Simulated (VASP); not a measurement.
Write the native input for VASP 6.6.1 that does the following.

```yaml
Task: single point
Functional: PBEsol
Potentials_or_basis: VASP PAW PBE potentials, release 64 (In_d)
Cutoff: 500 eV
k_mesh: 11 × 11 × 11
Occupations: fermi-dirac, width 0.05 eV
Spin: no spin polarisation
Dipole_correction: no
Further_INCAR_settings: ALGO = Normal; EDIFF = 1e-06; NBANDS = 12
```

The structure of In lies in POSCAR:

```
In
1.0
   -1.6308764752      1.6308764752      2.3999718382
    1.6308764752     -1.6308764752      2.3999718382
    1.6308764752      1.6308764752     -2.3999718382
In
1
Direct
    0.0000000000      0.0000000000      0.0000000000
```

One way to write it, as run:

INCAR

```
SYSTEM = In
PREC     = Accurate       ! precision mode
ENCUT    = 500            ! plane-wave cutoff, eV
EDIFF    = 1E-6           ! SCF threshold, eV
ISMEAR   = -1             ! smearing method
SIGMA    = 0.05           ! smearing width, eV
LREAL    = .False.        ! projectors in reciprocal space
LASPH    = .True.         ! aspherical terms in the spheres
NELM     = 120            ! most SCF steps
ALGO     = Normal         ! electronic algorithm
ISIF     = 2              ! what is computed and relaxed
LWAVE    = .False.        ! write WAVECAR
LCHARG   = .False.        ! write CHGCAR
GGA      = PS             ! functional
NBANDS   = 12             ! bands
GGA_COMPAT= .False.
```

KPOINTS

```
regular mesh
0
Gamma
  11 11 11
  0 0 0
```

Potentials or basis: VASP PAW PBE potentials, release 64 (In_d).

The run is started by

```sh
$ cat potpaw_PBE.64/In_d/POTCAR > POTCAR
$ mpirun -np 1 vasp_std > vasp.out
```

Results of the run:

```json
{"Pressure": "0.0 GPa", "Band gap on the k mesh": "zero (an odd number of electrons rules out a gap without spin polarisation)"}
```

Caveat: the PAW data sets were made with another functional, which shifts forces and pressure a little; spin-orbit coupling is left out, which moves the levels of the heavy elements.

It took 12 s on 1 thread of Intel Xeon 8481C (shared host), peak memory 0.16 GiB.
